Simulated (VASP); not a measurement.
# Cr: relaxation of cell and atoms with PBE

Crystal: Cr.

```
Cr
1.0
     0.00000    2.52977    2.52977
     2.52977    0.00000    2.52977
     2.52977    2.52977    0.00000
Cr
2
Direct
  0.12500 0.12500 0.12500
  0.87500 0.87500 0.87500
```

```
Program                : VASP 6.6.1
Task                   : relaxation of cell and atoms
Functional             : PBE
Potentials or basis    : VASP PAW PBE potentials, release 64 (Cr_pv)
Cutoff                 : 600 eV
k mesh                 : 11 × 11 × 11
Occupations            : fermi-dirac, width 0.1 eV
Spin                   : no spin polarisation
Dipole correction      : no
Further INCAR settings : ALGO = Normal; EDIFF = 1e-06; IBRION = 2; EDIFFG = -0.01; NSW = 80; ISIF = 3
```

```
Relaxed volume                         : 16.61 Å³/atom
Relaxed cell                           : a = 3.609 Å, b = 3.609 Å, c = 3.609 Å, α = 60.00°, β = 60.00°, γ = 60.00°
Space group after relaxing (to 0.05 Å) : Fd-3m (No. 227)
Energy gained by relaxing              : 3.6 meV/atom
Ionic steps                            : 3
Pressure after relaxing                : 0.1 GPa
Band gap on the k mesh                 : zero (band 12 reaches 6.54 eV, above the bottom of band 13 at 5.93 eV)
```

Step by step:
| step | energy change (eV) | largest force (eV/Å) | pressure (GPa) | volume (Å³) |
| --- | --- | --- | --- | --- |
| 1 | 0.0000 | 0.0000 | 2.81 | 32.38 |
| 2 | -0.0049 | 0.0000 | -1.46 | 33.73 |
| 3 | -0.0073 | 0.0000 | 0.06 | 33.23 |

Final structure:
```yaml
crystal:
  lattice:
    - [0.00000, 2.55171, 2.55171]
    - [2.55171, 0.00000, 2.55171]
    - [2.55171, 2.55171, 0.00000]
  atoms:
    - { symbol: Cr, position: [0.12500, 0.12500, 0.12500] }
    - { symbol: Cr, position: [0.87500, 0.87500, 0.87500] }
```

Levels at points of the mesh, in eV from the Fermi level:
```tsv
k point	band 8	band 9	band 10	band 11	band 12	band 13	band 14	band 15	band 16
(0.00, 0.00, 0.00)	-1.50	-1.50	-1.04	-1.04	-1.04	1.07	1.07	1.07	3.11
```

It took 71 s on 1 thread of Intel(R) Xeon(R) Platinum 8259CL CPU @ 2.50GHz (Skylake/Cascade Lake), on a shared host, peak memory 0.19 GiB.

Caveat: the run has no spin polarisation. Spin polarisation is off, so any magnetic state and its effect on volume and gap are missing.
